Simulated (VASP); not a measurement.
A run of VASP 6.6.1 is set up as follows.

The input INCAR:

```
  PREC = Accurate
  ENCUT = 520
  EDIFF = 1E-6
  ISMEAR = 0
  SIGMA = 0.02
  LREAL = False
  LASPH = True
  NELM = 60
  ALGO = Normal
  ISIF = 2
  LWAVE = False
  LCHARG = True
  GGA = PS
  LELF = True
  LVHAR = True
  NBANDS = 35
```

Contents of KPOINTS:

```
Automatic mesh
0
Gamma
  6 6 8
```

POSCAR

```
SnO2
1.0
    4.7686576438      0.0000000000      0.0000000000
    0.0000000000      4.7700658055      0.0000000000
    0.0000000000      0.0000000000      3.2119791413
Sn O
2 4
Direct
    0.5000000000      0.5000000000      0.5000000000
    0.0000000000      0.0000000000      0.0000000000
    0.3062100025      0.3063470845      0.0000000000
    0.8062100025      0.1936529155      0.5000000000
    0.1937899975      0.8063470845      0.5000000000
    0.6937899975      0.6936529155      0.0000000000
```

Potentials or basis: VASP PAW PBE potentials, release 64 (Sn_d, O).

Run with:

```bash
$ cat potpaw_PBE.64/Sn_d/POTCAR potpaw_PBE.64/O/POTCAR > POTCAR
$ mpirun -np 1 vasp_std > vasp.out
```

(1) What does it give for the band gap on the k mesh?

(2) Predict the largest force.

## Answers

(1) 0.91 eV.

(2) 0.016 eV/Å.

Caveat: the PAW data sets were made with another functional, which shifts forces and pressure a little; spin-orbit coupling is left out, which moves the levels of the heavy elements.

Time and hardware: the PBEsol single point behind this (6 atoms in its input) took 87 s on one MPI rank of AMD EPYC 9R45 (Zen 5). The host was shared with other jobs, which can slow a run.
